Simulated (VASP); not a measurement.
# GaAs (F-43m) in VASP: notebook

Runs on GaAs. Level: r2SCAN+rVV10. Tasks: single point.

Everything below comes from runs of VASP 6.6.1. Logs are shortened: lines on timing, memory, paths and dates and some standing lists are left out, and cuts for length are marked.

### 1 The cell of the first run

The structure is cubic, space group F-43m (No. 216). Conventional cell: a = 5.670 Å, b = 5.670 Å, c = 5.670 Å, α = 90.00°, β = 90.00°, γ = 90.00°. Within 3.2 Å of Ga (site symmetry -43m) lie 4 As at 2.46 Å. As (site symmetry -43m) has 4 Ga at 2.46 Å within 3.2 Å.

### 2 Single point, r2SCAN+rVV10

POSCAR reads:

```
GaAs
1.0
    0.0000000000      2.8350000000      2.8350000000
    2.8350000000      0.0000000000      2.8350000000
    2.8350000000      2.8350000000      0.0000000000
Ga As
1 1
Direct
    0.0000000000      0.0000000000      0.0000000000
    0.2500000000      0.2500000000      0.2500000000
```

INCAR.step1 reads:

```
SYSTEM = GaAs
ALGO = Normal ; EDIFF = 1E-5
ENCUT = 550 ; GGA = PE
GGA_COMPAT = .FALSE. ; ISMEAR = 0
LASPH = .TRUE. ; LCHARG = .FALSE.
LREAL = .FALSE. ; LWAVE = .TRUE.
NBANDS = 16 ; NELM = 120
PREC = Accurate ; SIGMA = 0.1
```

INCAR.step2 reads:

```
SYSTEM = GaAs
ALGO = Normal ; BPARAM = 11.95
CPARAM = 0.0093 ; EDIFF = 1E-6
ENCUT = 550 ; GGA_COMPAT = .FALSE.
ISIF = 2 ; ISMEAR = 0
ISTART = 1 ; IVDW_NL = 2
LASPH = .TRUE. ; LCHARG = .TRUE.
LELF = .TRUE. ; LMIXTAU = .TRUE.
LREAL = .FALSE. ; LUSE_VDW = .TRUE.
LVHAR = .TRUE. ; LWAVE = .FALSE.
METAGGA = R2SCAN ; NBANDS = 16
NELM = 120 ; PREC = Accurate
SIGMA = 0.1
```

KPOINTS reads:

```
k-points
0
G
  6 6 6
  0 0 0
```

Potentials or basis: VASP PAW PBE potentials, release 64 (Ga_d, As).

Launch:

```
> cat potpaw_PBE.64/Ga_d/POTCAR potpaw_PBE.64/As/POTCAR > POTCAR
> cp INCAR.step1 INCAR
> mpirun -np 1 vasp_std > vasp.out
> cp INCAR.step2 INCAR
> mpirun -np 1 vasp_std > vasp.out
```

OUTCAR:

```text
SYSTEM = GaAs
   BPARAM = 11.95
   EDIFF = 1E-6
   ENCUT = 550
   ISIF = 2
   ISMEAR = 0
   ISTART = 1
   IVDW_NL = 2
   LASPH = .TRUE.
   LREAL = .FALSE.
   METAGGA = R2SCAN
   NELM = 120
   PREC = Accurate

 ion  position               nearest neighbor table
   1  0.000  0.000  0.000-   2 2.46   2 2.46   2 2.46   2 2.46
   2  0.250  0.250  0.250-   1 2.46   1 2.46   1 2.46   1 2.46

  LATTYP: Found a face centered cubic cell.
 ALAT       =     5.6700000000

  Lattice vectors:

 A1 = (   0.0000000000,   2.8350000000,   2.8350000000)
 A2 = (   2.8350000000,   0.0000000000,   2.8350000000)
 A3 = (   2.8350000000,   2.8350000000,   0.0000000000)

Analysis of symmetry for initial positions (statically):
=====================================================================
 Subroutine PRICEL returns:
 Original cell was already a primitive cell.

 Routine SETGRP: Setting up the symmetry group for a
 face centered cubic supercell.

 Subroutine GETGRP returns: Found 24 space group operations
 (whereof 24 operations were pure point group operations)
 out of a pool of 48 trial point group operations.

The static configuration has the point symmetry T_d .

Analysis of symmetry for dynamics (positions and initial velocities):
=====================================================================
 Subroutine PRICEL returns:
 Original cell was already a primitive cell.

 Routine SETGRP: Setting up the symmetry group for a
 face centered cubic supercell.

 Subroutine GETGRP returns: Found 24 space group operations
 (whereof 24 operations were pure point group operations)
 out of a pool of 48 trial point group operations.

The dynamic configuration has the point symmetry T_d .

 Subroutine INISYM returns: Found 24 space group operations
 (whereof 24 operations are pure point group operations),
 and found     1 'primitive' translations

----------------------------------------------------------------------------------------

                                     Primitive cell

  volume of cell :      45.5711

  direct lattice vectors                    reciprocal lattice vectors
     0.000000000  2.835000000  2.835000000    -0.176366843  0.176366843  0.176366843
     2.835000000  0.000000000  2.835000000     0.176366843 -0.176366843  0.176366843
     2.835000000  2.835000000  0.000000000     0.176366843  0.176366843 -0.176366843

  length of vectors
     4.009295449  4.009295449  4.009295449     0.305476333  0.305476333  0.305476333

  position of ions in fractional coordinates (direct lattice)
     0.000000000  0.000000000  0.000000000
     0.250000000  0.250000000  0.250000000

  ion indices of the primitive-cell ions
   primitive index   ion index
                 1           1
                 2           2

----------------------------------------------------------------------------------------

 KPOINTS: k-points

Automatic generation of k-mesh.
 Grid dimensions read from file:
 generate k-points for:    6    6    6

 Generating k-lattice:

  Cartesian coordinates                     Fractional coordinates (reciprocal lattice)
    -0.029394474  0.029394474  0.029394474     0.166666667  0.000000000  0.000000000
     0.029394474 -0.029394474  0.029394474     0.000000000  0.166666667  0.000000000
     0.029394474  0.029394474 -0.029394474     0.000000000  0.000000000  0.166666667

  Length of vectors
     0.050912722  0.050912722  0.050912722

  Shift w.r.t. Gamma in fractional coordinates (k-lattice)
     0.000000000  0.000000000  0.000000000

 Subroutine IBZKPT returns following result:
 ===========================================

 Found     16 irreducible k-points:

 Following reciprocal coordinates:
            Coordinates               Weight
  0.000000  0.000000  0.000000      1.000000
  0.166667  0.000000  0.000000      8.000000
  0.333333  0.000000  0.000000      8.000000
  0.500000  0.000000  0.000000      4.000000
  0.166667  0.166667  0.000000      6.000000
  0.333333  0.166667  0.000000     24.000000
[... 8 lines left out ...]
 -0.333333  0.333333  0.166667     24.000000
 -0.333333  0.500000  0.166667     12.000000
   k-points           NKPTS =     16   k-points in BZ     NKDIM =     16   number of bands    NBANDS=     16
   number of dos      NEDOS =    301   number of ions     NIONS =      2
   total plane-waves  NPLWV =  32768
   dimension x,y,z NGX =    32 NGY =   32 NGZ =   32
   dimension x,y,z NGXF=    64 NGYF=   64 NGZF=   64
   ions per type =               1   1
   NGX,Y,Z   is equivalent  to a cutoff of  13.27, 13.27, 13.27 a.u.
   NGXF,Y,Z  is equivalent  to a cutoff of  26.54, 26.54, 26.54 a.u.
 SYSTEM =  GaAs
   PREC   = accura    normal or accurate (medium, high low for compatibility)
   ISTART =      1    job   : 0-new  1-cont  2-samecut
   ICHARG =      0    charge: 1-file 2-atom 10-const
   ISPIN  =      1    spin polarized calculation?
   LNONCOLLINEAR =      F non collinear calculations
   LSORBIT =      F    spin-orbit coupling
   LASPH  =      T    aspherical Exc in radial PAW
   ENCUT  =  550.0 eV  40.42 Ry    6.36 a.u.   7.67  7.67  7.67*2*pi/ulx,y,z
   NELM   =    120;   NELMIN=  2; NELMDL=  0     # of ELM steps
   EDIFF  = 0.1E-05   stopping-criterion for ELM
   LREAL  =      F    real-space projection
   EDIFFG = 0.1E-04   stopping-criterion for IOM
   NSW    =      0    number of steps for IOM
   IBRION =     -1    ionic relax: 0-MD 1-quasi-New 2-CG
   NFREE  =      0    steps in history (QN), initial steepest desc. (CG)
   ISIF   =      2    stress and relaxation
   ISYM   =      2    0-nonsym 1-usesym 2-fastsym
   POTIM  = 0.5000    time-step for ionic-motion
   TEBEG  =    0.0;   TEEND  =   0.0 temperature during run
   PSTRESS=    0.0 pullay stress
   NELECT =      18.0000    total number of electrons
   NUPDOWN=      -1.0000    fix difference up-down
   EMIN   =  10.00;   EMAX   =-10.00  energy-range for DOS
   EFERMI =   0.00;   METHOD = LEGACY
   ISMEAR =     0;   SIGMA  =   0.10  broadening in eV -4-tet -1-fermi 0-gaus
   EFERMI_NEDOS =   21; number of points for ismear=-14 and -15
   IALGO  =     38    algorithm
   IMIX   =      4    mixing-type and parameters
     AMIX     =   0.40;   BMIX     =  1.00
     AMIX_MAG =   1.60;   BMIX_MAG =  1.00
  volume/ion in A,a.u.               =      22.79       153.76
  Fermi-wavevector in a.u.,A,eV,Ry     =   1.201165  2.269872 19.630444  1.442797
  Thomas-Fermi vector in A             =   2.336981
   LORBIT       =      0    0 simple, 1 ext, 2 COOP (PROOUT), +10 PAW based schemes
   METAGGA = R2SCAN    functional components
   LHFCALC =     F    Hartree Fock is set to
   AEXX    =    0.0000 exact exchange contribution
   IVDW_NL    =     2    kernel type
   BPARAM     =11.9500
   IVDW    =     0    specifies the selected vdW correction
   LEPSILON=     F    determine dielectric tensor
   LRPA    =     F    only Hartree local field effects (RPA)
 non-spin polarized calculation
 Gauss-broadening in eV      SIGMA  =   0.10
  energy-cutoff  :      550.00
  volume of cell :       45.57
 maximum number of plane-waves:      1363
 NGX is ok and might be reduce to    32

 number of electron      18.0000010 magnetization

 Free energy of the ion-electron system (eV)
  ---------------------------------------------------
  ext. energy  EPLUGINS =         0.00000000
  ---------------------------------------------------
  free energy    TOTEN  =       -26.48281308 eV

  energy without entropy =      -26.48281308  energy(sigma->0) =      -26.48281308

 E-fermi :   4.0680     XC(G=0): -10.2690

 val. band max:        3.5964102666   @ k =   0.0000   0.0000   0.0000
 cond. band min:       4.5081188390   @ k =   0.0000   0.0000   0.0000
 fundamental gap:      0.9117085724
 Fermi energy:         4.0679638395

 k-point     1 :       0.0000    0.0000    0.0000
  band No.  band energies     occupation
      1     -11.6204      2.00000
      2     -11.6204      2.00000
      3     -11.6204      2.00000
      4     -11.5329      2.00000
      5     -11.5329      2.00000
      6      -9.5586      2.00000
[... 8 lines left out ...]
     15      14.1851      0.00000
     16      14.1851      0.00000

 k-point     2 :       0.1667    0.0000    0.0000
  band No.  band energies     occupation
      1     -11.6450      2.00000
      2     -11.6142      2.00000
      3     -11.6142      2.00000
      4     -11.5330      2.00000
      5     -11.5330      2.00000
      6      -9.2244      2.00000
[... 8 lines left out ...]
     15      13.1065      0.00000
     16      13.1065      0.00000

 k-point     3 :       0.3333    0.0000    0.0000
  band No.  band energies     occupation
      1     -11.6872      2.00000
      2     -11.6037      2.00000
      3     -11.6037      2.00000
      4     -11.5313      2.00000
      5     -11.5313      2.00000
      6      -8.3650      2.00000
[... 8 lines left out ...]
     15      13.7650      0.00000
     16      13.7650      0.00000

 k-point     4 :       0.5000    0.0000    0.0000
  band No.  band energies     occupation
      1     -11.7058      2.00000
      2     -11.5997      2.00000
      3     -11.5997      2.00000
      4     -11.5291      2.00000
      5     -11.5291      2.00000
      6      -7.7268      2.00000
[... 8 lines left out ...]
     15      16.0850      0.00000
     16      16.0850      0.00000

 k-point     5 :       0.1667    0.1667    0.0000
  band No.  band energies     occupation
      1     -11.6579      2.00000
      2     -11.6080      2.00000
      3     -11.6080      2.00000
      4     -11.5383      2.00000
      5     -11.5295      2.00000
      6      -9.1131      2.00000
[... 8 lines left out ...]
     15      13.8084      0.00000
     16      14.6532      0.00000

 k-point     6 :       0.3333    0.1667    0.0000
  band No.  band energies     occupation
      1     -11.6906      2.00000
      2     -11.5988      2.00000
      3     -11.5964      2.00000
      4     -11.5412      2.00000
      5     -11.5269      2.00000
      6      -8.4161      2.00000
[... 8 lines left out ...]
     15      14.9332      0.00000
     16      15.0514      0.00000
[... 115 lines left out ...]
 k-point    13 :       0.5000    0.5000    0.0000
  band No.  band energies     occupation
      1     -11.7387      2.00000
      2     -11.5691      2.00000
      3     -11.5691      2.00000
      4     -11.5590      2.00000
      5     -11.5194      2.00000
      6      -6.9599      2.00000
[... 8 lines left out ...]
     15      17.5461      0.00000
     16      17.5489      0.00000

 k-point    14 :       0.5000    0.3333    0.1667
  band No.  band energies     occupation
      1     -11.7123      2.00000
      2     -11.5915      2.00000
      3     -11.5847      2.00000
      4     -11.5435      2.00000
      5     -11.5266      2.00000
      6      -7.6778      2.00000
[... 8 lines left out ...]
     15      15.3046      0.00000
     16      17.3722      0.00000

 k-point    15 :      -0.3333    0.3333    0.1667
  band No.  band energies     occupation
      1     -11.7204      2.00000
      2     -11.5905      2.00000
      3     -11.5794      2.00000
      4     -11.5411      2.00000
      5     -11.5290      2.00000
      6      -7.1567      2.00000
[... 8 lines left out ...]
     15      16.4250      0.00000
     16      16.9415      0.00000

 k-point    16 :      -0.3333    0.5000    0.1667
  band No.  band energies     occupation
      1     -11.7295      2.00000
      2     -11.5824      2.00000
      3     -11.5726      2.00000
      4     -11.5486      2.00000
      5     -11.5253      2.00000
      6      -6.9160      2.00000
[... 8 lines left out ...]
     15      16.3892      0.00000
     16      17.6435      0.00000

------------------------ aborting loop because EDIFF is reached ----------------------------------------

  FORCE on cell =-STRESS in cart. coord.  units (eV):
  Direction    XX          YY          ZZ          XY          YZ          ZX
  --------------------------------------------------------------------------------------
  -------------------------------------------------------------------------------------
  Total       -0.2187584     -0.2187584     -0.2187584     -0.0000000      0.0000000     -0.0000000
  in kB       -7.6910574     -7.6910574     -7.6910574     -0.0000000      0.0000000     -0.0000000
  external PRESSURE =      -7.6910574 kB  Pullay stress =       0.0000000 kB

 VOLUME and BASIS-vectors are now :
 -----------------------------------------------------------------------------
  energy-cutoff  :      550.00
  volume of cell :       45.57
      direct lattice vectors                 reciprocal lattice vectors
     0.000000000  2.835000000  2.835000000    -0.176366843  0.176366843  0.176366843
     2.835000000  0.000000000  2.835000000     0.176366843 -0.176366843  0.176366843
     2.835000000  2.835000000  0.000000000     0.176366843  0.176366843 -0.176366843

 POSITION                                       TOTAL-FORCE (eV/Angst)
 -----------------------------------------------------------------------------------
      0.00000      0.00000      0.00000         0.000000      0.000000      0.000000
      1.41750      1.41750      1.41750        -0.000000     -0.000000     -0.000000
 -----------------------------------------------------------------------------------
    total drift:                               -0.000000     -0.000000     -0.000000

  FREE ENERGIE OF THE ION-ELECTRON SYSTEM (eV)
  ---------------------------------------------------
  free  energy   TOTEN  =       -26.4828130762 eV

  energy  without entropy=      -26.4828130762  energy(sigma->0) =      -26.48281308
```

Wall time 1.8 min (1 thread of Intel Xeon 8259CL, shared host); peak memory 0.32 GiB.

Results:

```
Free energy            : -26.4828 eV
Pressure               : -0.8 GPa
Band gap on the k mesh : 0.91 eV
```

Caveat: the PAW data sets were made with another functional, which shifts forces and pressure a little. A k mesh can miss the band edges.

### 3 Single point, r2SCAN+rVV10

This run uses another cell than the first one, of 22.49 Å³/atom.

POSCAR reads:

```
GaAs
1.0
    0.0000000000      2.8224809074      2.8224809074
    2.8224809074      0.0000000000      2.8224809074
    2.8224809074      2.8224809074      0.0000000000
Ga As
1 1
Direct
    0.0000000000      0.0000000000      0.0000000000
    0.2500000000      0.2500000000      0.2500000000
```

INCAR.step1 reads:

```
PREC = Accurate ; ENCUT = 550
ISMEAR = 0 ; SIGMA = 0.02
LREAL = F ; LASPH = T
NELM = 120 ; NBANDS = 16
GGA = PE ; ALGO = Normal
EDIFF = 1E-5 ; LWAVE = T
LCHARG = F ; GGA_COMPAT = F
```

INCAR.step2 reads:

```
PREC = Accurate ; ENCUT = 550
EDIFF = 1E-6 ; ISMEAR = 0
SIGMA = 0.02 ; LREAL = F
LASPH = T ; NELM = 120
ALGO = Normal ; ISIF = 2
LWAVE = F ; LCHARG = F
METAGGA = R2SCAN ; LMIXTAU = T
LUSE_VDW = T ; IVDW_NL = 2
BPARAM = 11.95 ; CPARAM = 0.0093
NBANDS = 16 ; ISTART = 1
GGA_COMPAT = F
```

KPOINTS reads:

```
Automatic mesh
0
Gamma
  8 8 8
```

Potentials or basis: VASP PAW PBE potentials, release 64 (Ga_d, As).

Launch:

```
> cat potpaw_PBE.64/Ga_d/POTCAR potpaw_PBE.64/As/POTCAR > POTCAR
> cp INCAR.step1 INCAR
> mpirun -np 1 vasp_std > vasp.out
> cp INCAR.step2 INCAR
> mpirun -np 1 vasp_std > vasp.out
```

Wall time 2 min (1 thread of Intel Xeon 8259CL, shared host); peak memory 0.33 GiB.

Results (log left out):

| Quantity | Value |
| --- | --- |
| Free energy | -26.5013 eV |
| Pressure | 0.2 GPa |
| Band gap on the k mesh | 1.02 eV |

Levels at points of the mesh, in eV from the valence-band top:
| k point | band 7 | band 8 | band 9 | band 10 | band 11 | band 12 |
| --- | --- | --- | --- | --- | --- | --- |
| (0.00, 0.00, 0.00) | 0.00 | 0.00 | 0.00 | 1.02 | 4.03 | 4.03 |
| (0.50, 0.00, 0.00) | -6.86 | -1.19 | -1.19 | 1.35 | 4.96 | 4.96 |
| (0.50, 0.50, 0.00) | -7.03 | -2.80 | -2.80 | 1.69 | 1.91 | 10.89 |

Caveat: the PAW data sets were made with another functional, which shifts forces and pressure a little. A k mesh can miss the band edges.

### 4 Single point, r2SCAN+rVV10

This run uses another cell than the first one, of 22.49 Å³/atom.

POSCAR is that of step 3.

INCAR.step1 reads:

```
SYSTEM = GaAs
PREC = Accurate ; ENCUT = 550
ISMEAR = 0 ; SIGMA = 0.02
LREAL = .FALSE. ; LASPH = .TRUE.
NELM = 120 ; NBANDS = 16
GGA = PE ; ALGO = Normal
EDIFF = 1E-5 ; LWAVE = .TRUE.
LCHARG = .FALSE. ; GGA_COMPAT = .FALSE.
```

INCAR.step2 reads:

```
SYSTEM = GaAs
PREC = Accurate ; ENCUT = 550
EDIFF = 1E-6 ; ISMEAR = 0
SIGMA = 0.02 ; LREAL = .FALSE.
LASPH = .TRUE. ; NELM = 120
ALGO = Normal ; ISIF = 2
LWAVE = .FALSE. ; LCHARG = .FALSE.
METAGGA = R2SCAN ; LMIXTAU = .TRUE.
LUSE_VDW = .TRUE. ; IVDW_NL = 2
BPARAM = 11.95 ; CPARAM = 0.0093
NBANDS = 16 ; ISTART = 1
GGA_COMPAT = .FALSE.
```

KPOINTS reads:

```
regular mesh
0
G
  8 8 8
  0 0 0
```

Launch:

```
> cat potpaw_PBE.64/Ga_d/POTCAR potpaw_PBE.64/As/POTCAR > POTCAR
> cp INCAR.step1 INCAR
> mpirun -np 1 vasp_std > vasp.out
> cp INCAR.step2 INCAR
> mpirun -np 1 vasp_std > vasp.out
```

Run time: 1.9 min. Hardware: 1 thread of Intel Xeon 8259CL, shared host; peak memory 0.33 GiB.

Results (log left out):

| Property | Result |
| --- | --- |
| Free energy | -26.5013 eV |
| Pressure | 0.2 GPa |
| Band gap on the k mesh | 1.02 eV |

Levels at points of the mesh, in eV from the valence-band top:
```
           k point  band 5  band 6  band 7  band 8  band 9  band 10  band 11  band 12  band 13  band 14
(0.00, 0.00, 0.00)  -15.14  -13.25    0.00    0.00    0.00     1.02     4.03     4.03     4.03     8.17
(0.50, 0.00, 0.00)  -15.14  -11.38   -6.86   -1.19   -1.19     1.35     4.96     4.96     8.21    11.12
(0.50, 0.50, 0.00)  -15.13  -10.60   -7.03   -2.80   -2.80     1.69     1.91    10.89    10.89    11.75
```

Caveat: the PAW data sets were made with another functional, which shifts forces and pressure a little. A k mesh can miss the band edges.
